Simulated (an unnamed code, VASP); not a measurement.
**Two plane-wave programs on Tl**

The input INCAR:

```
SYSTEM = Tl
PREC = Accurate
ENCUT = 520
EDIFF = 1E-6
ISMEAR = 1
SIGMA = 0.1
LREAL = .False.
LASPH = .True.
NELM = 100
ALGO = Normal
ISIF = 2
LWAVE = .False.
LCHARG = .False.
GGA = CA
NBANDS = 20
```

File KPOINTS:

```
Automatic mesh
0
Gamma
  11 11 6
  0 0 0
```

POSCAR

```
Tl
1.0
    3.4014029632      0.0000000000      0.0000000000
   -1.7007014816      2.9457013746      0.0000000000
    0.0000000000      0.0000000000      5.4430041633
Tl
2
Direct
    0.3333333333      0.6666666667      0.2500000000
    0.6666666667      0.3333333333      0.7500000000
```

Input for the unnamed code:

```yaml
crystal:
  lattice:
    - [3.4014029632, 0.0, 0.0]
    - [-1.7007014816, 2.9457013746, 0.0]
    - [0.0, 0.0, 5.4430041633]
  atoms:
    - { symbol: Tl, position: [0.3333333333, 0.6666666667, 0.25] }
    - { symbol: Tl, position: [0.6666666667, 0.3333333333, 0.75] }
hamiltonian:
  xc: lda
  pseudopotentials:
    kind: paw
    paw:
      Tl: "pseudopotentials/Tl.paw"
basis:
  ecutwfc: 420
  fft_grid_basis: typed
kpoints:
  mp_grid: { grid: [11, 11, 6], shift: [0, 0, 0] }
magnetization:
  spin_polarized: false
scf:
  occupations: { method: cold, width: 0.1 }
  lower_state_search: "off"
output:
  stress: true
```

Alike in both runs: task single point; functional LDA; k mesh 11 × 11 × 6; no spin polarisation.

|  | VASP | unnamed code |
| --- | --- | --- |
| version | VASP 6.6.1 | unnamed code |
| potentials or method | VASP PAW LDA potentials, release 64 (Tl_d), cutoff 520 eV | plane waves (420 eV) with PAW, scalar-relativistic |
| occupations | methfessel-paxton of order 1, width 0.1 eV | cold, width 0.1 eV |
| valence electrons in the cell | 26 | 26 |

The unnamed code gave:

* pressure (GPa): 0.0
* traceless stress, the component that is largest in VASP (GPa): 0.36

Task: Which values does VASP return?

Result: Pressure (GPa): 0.0; traceless stress, the component that is largest in VASP (GPa): 0.50.

LDA's correlation is that of Perdew and Zunger in VASP and of Perdew and Wang (1992) in the unnamed code.

Neither program's run includes spin-orbit coupling.

Run times:

|  | unnamed code | VASP |
| --- | --- | --- |
| wall time | 1.4 s | not given |
| run on | 2 threads | 1 core |
| processor | Arm Neoverse V1 | AMD EPYC 9R45 (Zen 5) |
| launch command | `dft run input.yaml --threads 2 --pin off --max-ram 5120MiB --backend cpu --events-out ev --progress --plain --runs-dir out` | `mpirun -np 1 vasp_std > vasp.out` |

Each time is that of a single run on a shared host, so it is rough. A time includes anything else that the run computed. The unnamed code was a development build. These times show the scale of the cost.
